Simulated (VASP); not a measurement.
# Cr2CoF4 (Fd-3m) in VASP: single point with LDA

Aim: the single point of Cr2CoF4 with LDA.

All numbers are computed with VASP 6.6.1; they aren't measurements. Logs are shortened: lines on timing, memory, paths and dates and some standing lists are left out, and cuts for length are marked.

### 1 The cell of the first run

It takes space group Fd-3m (No. 227, cubic). Conventional cell: a = 8.695 Å, b = 8.695 Å, c = 8.695 Å, α = 90.00°, β = 90.00°, γ = 90.00°. Within 2.7 Å of Co (site symmetry -43m) lie 4 F at 2.05 Å. Within 2.8 Å of Cr (site symmetry -3m) lie 6 F at 2.08 Å. F (site symmetry 3m) has 1 Co at 2.05 Å and 3 Cr at 2.08 Å and 3 F at 2.80 Å within 2.9 Å.

### 2 Single point, LDA

Input file INCAR:

```
SYSTEM = Cr2CoF4
PREC     = Accurate       ! precision mode
ENCUT    = 520            ! plane-wave cutoff, eV
EDIFF    = 1E-6           ! SCF threshold, eV
ISMEAR   = -1             ! smearing method
SIGMA    = 0.1            ! smearing width, eV
LREAL    = .FALSE.        ! projectors in reciprocal space
LASPH    = .TRUE.         ! aspherical terms in the spheres
NELM     = 100            ! most SCF steps
ALGO     = Fast           ! electronic algorithm
ISIF     = 2              ! what is computed and relaxed
LWAVE    = .FALSE.        ! write WAVECAR
LCHARG   = .TRUE.         ! write CHGCAR
LELF     = .TRUE.         ! ELF
LVHAR    = .TRUE.       
NBANDS   = 74             ! bands
```

Input file KPOINTS:

```
Automatic mesh
0
G
  7 7 7
  0 0 0
```

Input file POSCAR:

```
Cr2CoF4
1.0
    0.0000000000      4.3476012800      4.3476012800
    4.3476012800      0.0000000000      4.3476012800
    4.3476012800      4.3476012800      0.0000000000
Co Cr F
2 4 8
Direct
    0.1250000000      0.1250000000      0.1250000000
    0.8750000000      0.8750000000      0.8750000000
    0.5000000000      0.5000000000      0.5000000000
    0.0000000000      0.5000000000      0.5000000000
    0.5000000000      0.5000000000      0.0000000000
    0.5000000000      0.0000000000      0.5000000000
    0.2610000000      0.2610000000      0.2610000000
    0.2830000000      0.7390000000      0.7390000000
    0.2610000000      0.2610000000      0.7170000000
    0.7390000000      0.2830000000      0.7390000000
    0.7170000000      0.2610000000      0.2610000000
    0.7390000000      0.7390000000      0.7390000000
    0.2610000000      0.7170000000      0.2610000000
    0.7390000000      0.7390000000      0.2830000000
```

Potentials or basis: VASP PAW LDA potentials, release 64 (Co, Cr_pv, F).

Launch:

```
> cat potpaw_LDA.64/Co/POTCAR potpaw_LDA.64/Cr_pv/POTCAR potpaw_LDA.64/F/POTCAR > POTCAR
> mpirun -np 1 vasp_std > vasp.out
```

OUTCAR:

```text
SYSTEM = Cr2CoF4
   PREC = Accurate
   ENCUT = 520
   EDIFF = 1E-6
   ISMEAR = -1
   LREAL = .FALSE.
   LASPH = .TRUE.
   NELM = 100
   ISIF = 2

 ion  position               nearest neighbor table
   1  0.125  0.125  0.125-   9 2.05  11 2.05  13 2.05   7 2.05
   2  0.875  0.875  0.875-   8 2.05  10 2.05  14 2.05  12 2.05
   3  0.500  0.500  0.500-   8 2.08   9 2.08  10 2.08  11 2.08  13 2.08  14 2.08   4 3.07   5 3.07
                             6 3.07   5 3.07   6 3.07   4 3.07
   4  0.000  0.500  0.500-   7 2.08  12 2.08  10 2.08   9 2.08  13 2.08  14 2.08   3 3.07   5 3.07
                             6 3.07   3 3.07   5 3.07   6 3.07
   5  0.500  0.500  0.000-   7 2.08  12 2.08  10 2.08  11 2.08   8 2.08  13 2.08   3 3.07   3 3.07
                             4 3.07   6 3.07   6 3.07   4 3.07
   6  0.500  0.000  0.500-   7 2.08  12 2.08   9 2.08  11 2.08   8 2.08  14 2.08   3 3.07   5 3.07
                             3 3.07   4 3.07   5 3.07   4 3.07
   7  0.261  0.261  0.261-   1 2.05   5 2.08   4 2.08   6 2.08
   8  0.283  0.739  0.739-   2 2.05   3 2.08   5 2.08   6 2.08
   9  0.261  0.261  0.717-   1 2.05   3 2.08   4 2.08   6 2.08
  10  0.739  0.283  0.739-   2 2.05   3 2.08   4 2.08   5 2.08
  11  0.717  0.261  0.261-   1 2.05   3 2.08   5 2.08   6 2.08
  12  0.739  0.739  0.739-   2 2.05   5 2.08   4 2.08   6 2.08
  13  0.261  0.717  0.261-   1 2.05   3 2.08   4 2.08   5 2.08
  14  0.739  0.739  0.283-   2 2.05   3 2.08   4 2.08   6 2.08

  LATTYP: Found a face centered cubic cell.
 ALAT       =     8.6952025600

  Lattice vectors:

 A1 = (   0.0000000000,   4.3476012800,   4.3476012800)
 A2 = (   4.3476012800,   0.0000000000,   4.3476012800)
 A3 = (   4.3476012800,   4.3476012800,   0.0000000000)

Analysis of symmetry for initial positions (statically):
=====================================================================
 Subroutine PRICEL returns:
 Original cell was already a primitive cell.

 Routine SETGRP: Setting up the symmetry group for a
 face centered cubic supercell.

 Subroutine GETGRP returns: Found 48 space group operations
 (whereof 12 operations were pure point group operations)
 out of a pool of 48 trial point group operations.

The static configuration has the point symmetry D_3d.
 The point group associated with its full space group is O_h .

Analysis of symmetry for dynamics (positions and initial velocities):
=====================================================================
 Subroutine PRICEL returns:
 Original cell was already a primitive cell.

 Routine SETGRP: Setting up the symmetry group for a
 face centered cubic supercell.

 Subroutine GETGRP returns: Found 48 space group operations
 (whereof 12 operations were pure point group operations)
 out of a pool of 48 trial point group operations.

[... 142 lines left out ...]
  Fermi-wavevector in a.u.,A,eV,Ry     =   1.482296  2.801134 29.894758  2.197203
  Thomas-Fermi vector in A             =   2.596100
   LORBIT       =      0    0 simple, 1 ext, 2 COOP (PROOUT), +10 PAW based schemes
   GGA     = CA    functional components
   LHFCALC =     F    Hartree Fock is set to
   AEXX    =    0.0000 exact exchange contribution
   IVDW    =     0    specifies the selected vdW correction
   LEPSILON=     F    determine dielectric tensor
   LRPA    =     F    only Hartree local field effects (RPA)
 non-spin polarized calculation
 RMM-DIIS sequential band-by-band and
  energy-cutoff  :      520.00
  volume of cell :      164.35
 maximum number of plane-waves:      4477
 NGX is ok and might be reduce to    48
   NGX = 23   NGY = 23   NGZ = 23

 number of electron     121.9999984 magnetization

 Free energy of the ion-electron system (eV)
  ---------------------------------------------------
  ext. energy  EPLUGINS =         0.00000000
  ---------------------------------------------------
  free energy    TOTEN  =       -85.25944626 eV

  energy without entropy =      -84.14312981  energy(sigma->0) =      -84.70128803

 E-fermi :   6.1622     XC(G=0): -11.5397

 val. band max:        6.1552464327   @ k =  -0.4286   0.4286   0.1429
 cond. band min:       6.1633490568   @ k =  -0.4286   0.4286   0.0000
 fundamental gap:      0.0081026242
 Fermi energy:         6.1621756020

 k-point     1 :       0.0000    0.0000    0.0000
  band No.  band energies     occupation
      1     -37.0865      2.00000
      2     -36.9724      2.00000
      3     -36.9724      2.00000
      4     -36.9724      2.00000
      5     -36.9031      2.00000
      6     -36.9031      2.00000
[... 1509 lines left out ...]
     72       7.0942      0.00018
     73       7.1577      0.00009
 [bands above 73 left out]

------------------------ aborting loop because EDIFF is reached ----------------------------------------

  FORCE on cell =-STRESS in cart. coord.  units (eV):
  Direction    XX          YY          ZZ          XY          YZ          ZX
  --------------------------------------------------------------------------------------
  -------------------------------------------------------------------------------------
  Total      -10.5195794    -10.5195794    -10.5195794     -0.0000000      0.0000000     -0.0000000
  in kB     -102.5486240   -102.5486240   -102.5486240     -0.0000000      0.0000000     -0.0000000
  external PRESSURE =    -102.5486240 kB  Pullay stress =       0.0000000 kB

 VOLUME and BASIS-vectors are now :
 -----------------------------------------------------------------------------
  energy-cutoff  :      520.00
  volume of cell :      164.35
      direct lattice vectors                 reciprocal lattice vectors
     0.000000000  4.347601280  4.347601280    -0.115005946  0.115005946  0.115005946
     4.347601280  0.000000000  4.347601280     0.115005946 -0.115005946  0.115005946
     4.347601280  4.347601280  0.000000000     0.115005946  0.115005946 -0.115005946

 POSITION                                       TOTAL-FORCE (eV/Angst)
 -----------------------------------------------------------------------------------
      1.08690      1.08690      1.08690        -0.000000     -0.000000      0.000000
      7.60830      7.60830      7.60830        -0.000000     -0.000000      0.000000
      4.34760      4.34760      4.34760        -0.000000     -0.000000      0.000000
      4.34760      2.17380      2.17380        -0.000000     -0.000000      0.000000
      2.17380      2.17380      4.34760        -0.000000     -0.000000      0.000000
      2.17380      4.34760      2.17380        -0.000000     -0.000000      0.000000
      2.26945      2.26945      2.26945         0.076957      0.076957      0.076957
      6.42575      4.44325      4.44325        -0.076957      0.076957      0.076957
      4.25195      4.25195      2.26945        -0.076957     -0.076957      0.076957
      4.44325      6.42575      4.44325         0.076957     -0.076957      0.076957
      2.26945      4.25195      4.25195         0.076957     -0.076957     -0.076957
      6.42575      6.42575      6.42575        -0.076957     -0.076957     -0.076957
      4.25195      2.26945      4.25195        -0.076957      0.076957     -0.076957
      4.44325      4.44325      6.42575         0.076957      0.076957     -0.076957
 -----------------------------------------------------------------------------------
    total drift:                                0.000000      0.000000      0.000000

  FREE ENERGIE OF THE ION-ELECTRON SYSTEM (eV)
  ---------------------------------------------------
  free  energy   TOTEN  =       -85.2594462636 eV

  energy  without entropy=      -84.1431298060  energy(sigma->0) =      -84.70128803
```

OSZICAR:

```text
N       E                     dE             d eps       ncg     rms          rms(c)
DAV:   1     0.179272541952E+04    0.17927E+04   -0.64091E+04  2992   0.191E+03
DAV:   2     0.187873771001E+03   -0.16049E+04   -0.15200E+04  3050   0.565E+02
DAV:   3    -0.756837178589E+02   -0.26356E+03   -0.25037E+03  3222   0.234E+02
[... 46 lines left out ...]
RMM:  50    -0.852594412542E+02   -0.17812E-05   -0.18148E-05  1394   0.251E-03    0.716E-04
RMM:  51    -0.852594428429E+02   -0.15888E-05   -0.16180E-05  1445   0.236E-03    0.961E-04
RMM:  52    -0.852594441261E+02   -0.12832E-05   -0.13117E-05  1447   0.221E-03    0.682E-04
RMM:  53    -0.852594453152E+02   -0.11891E-05   -0.12106E-05  1301   0.204E-03    0.621E-04
RMM:  54    -0.852594462636E+02   -0.94844E-06   -0.96913E-06  1265   0.192E-03
   1 F= -.85259446E+02 E0= -.84701288E+02  d E =-.111632E+01
```

stdout:

```text
POSCAR found type information on POSCAR CoCrF
 POSCAR found :  3 types and      14 ions
 scaLAPACK will be used
 LDA part: xc-table for (Slater(with rela. corr.)+CA(PZ))
 , standard interpolation
 POSCAR, INCAR and KPOINTS ok, starting setup
 FFT: planning ... GRIDC
 FFT: planning ... GRID_SOFT
 FFT: planning ... GRID
 WAVECAR not read
 entering main loop
WARNING in EDDRMM: call to ZHEGV failed, returncode =   8  4     69
WARNING in EDDRMM: call to ZHEGV failed, returncode =   8  4     72
WARNING in EDDRMM: call to ZHEGV failed, returncode =   6  3     68
WARNING in EDDRMM: call to ZHEGV failed, returncode =   8  4     68
```

It took 15 min on 1 thread of AMD EPYC 9R45 (Zen 5), shared host; peak memory 0.34 GiB.

What came out:

- Free energy: -85.2594 eV
- Pressure: -10.3 GPa
- Largest force: 0.133 eV/Å
- Band gap on the k mesh: zero (bands 61 and 62 overlap by 0.03 eV)

Forces in eV/Å, atoms in the order of the input:
```
Co   0.000  0.000  0.000
Co   0.000  0.000  0.000
Cr   0.000  0.000  0.000
Cr   0.000  0.000  0.000
Cr   0.000  0.000  0.000
Cr   0.000  0.000  0.000
F    0.077  0.077  0.077
F   -0.077  0.077  0.077
F   -0.077 -0.077  0.077
F    0.077 -0.077  0.077
F    0.077 -0.077 -0.077
F   -0.077 -0.077 -0.077
F   -0.077  0.077 -0.077
F    0.077  0.077 -0.077
```

Caveat: the cell stands under tension; the run has no spin polarisation; semilocal functionals often make such compounds metallic where correlation or magnetic order opens a gap, which also shifts bond lengths. With open d or f shells a metallic result of LDA can be an artefact of self-interaction; +U or a hybrid may open a gap.
